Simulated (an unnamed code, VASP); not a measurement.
## Two plane-wave programs on SiW

Contents of INCAR:

```
SYSTEM = SiW
PREC = Accurate
ENCUT = 520
EDIFF = 1E-6
ISMEAR = 0
SIGMA = 0.1
LREAL = .FALSE.
LASPH = .TRUE.
NELM = 150
ALGO = Normal
ISIF = 2
LWAVE = .FALSE.
LCHARG = .FALSE.
ISPIN = 2
MAGMOM = 2.5 0
LORBIT = 11
LMAXMIX = 4
GGA = PS
NBANDS = 20
```

Contents of KPOINTS:

```
Automatic mesh
0
G
  14 14 14
  0 0 0
```

File POSCAR:

```
SiW
1.0
    0.0000000000      2.7631810472      2.7631810472
    2.7631810472      0.0000000000      2.7631810472
    2.7631810472      2.7631810472      0.0000000000
W Si
1 1
Direct
    0.0000000000      0.0000000000      0.0000000000
    0.2500000000      0.2500000000      0.2500000000
```

Input for the unnamed code:

```yaml
crystal:
  lattice:
    - [0.0, 2.7631810472, 2.7631810472]
    - [2.7631810472, 0.0, 2.7631810472]
    - [2.7631810472, 2.7631810472, 0.0]
  atoms:
    - { symbol: W, position: [0.0, 0.0, 0.0], spin: 2.5 }
    - { symbol: Si, position: [0.25, 0.25, 0.25] }
basis:
  ecutwfc: 420
kpoints:
  mp_grid: { grid: [14, 14, 14] }
hamiltonian:
  xc: pbesol
scf:
  occupations: { method: gaussian, width: 0.1 }
  lower_state_search: "off"
output:
  forces: true
  stress: true
  eigenvalues: true
  populations: true
magnetization:
  spin_polarized: true
```

Alike in both runs: task single point; functional PBEsol; k mesh 14 × 14 × 14; occupations gaussian, width 0.1 eV; collinear spin.

|  | VASP | unnamed code |
| --- | --- | --- |
| version | VASP 6.6.1 | unnamed code |
| potentials or method | VASP PAW PBE potentials, release 64 (W_sv, Si) | scalar-relativistic, plane waves, PAW |
| plane-wave cutoff (eV) | 520 | 420 |
| valence electrons in the cell | 18 | 18 |

The unnamed code gave:

- gap on the k mesh at the Fermi level (eV): none
- pressure (GPa): 0.0
- net moment per atom (μB): 0.00

Question: Estimate VASP's values.

Answer: gap on the k mesh at the Fermi level (eV): none; pressure (GPa): 0.1; net moment per atom (μB): 0.00.

VASP's potentials were made for PBE, not for PBEsol. A gap of «none» marks a metal or a gap that the smearing closes. The unnamed code's warnings: seeded moment not kept.

Neither program's run includes spin-orbit coupling.

How long it took:

- unnamed code: 46 s of wall time on 1 thread of an Intel Xeon at 2.5 GHz (Skylake/Cascade Lake), started by `dft run input.yaml --threads 1 --pin off --max-ram 2560MiB --backend cpu --events-out ev --progress --plain --runs-dir out`.

Each time is that of a single run on a host shared with other jobs, which can slow it. A run may also have computed things that aren't shown. The unnamed code was a development build. These times show the scale of the cost.
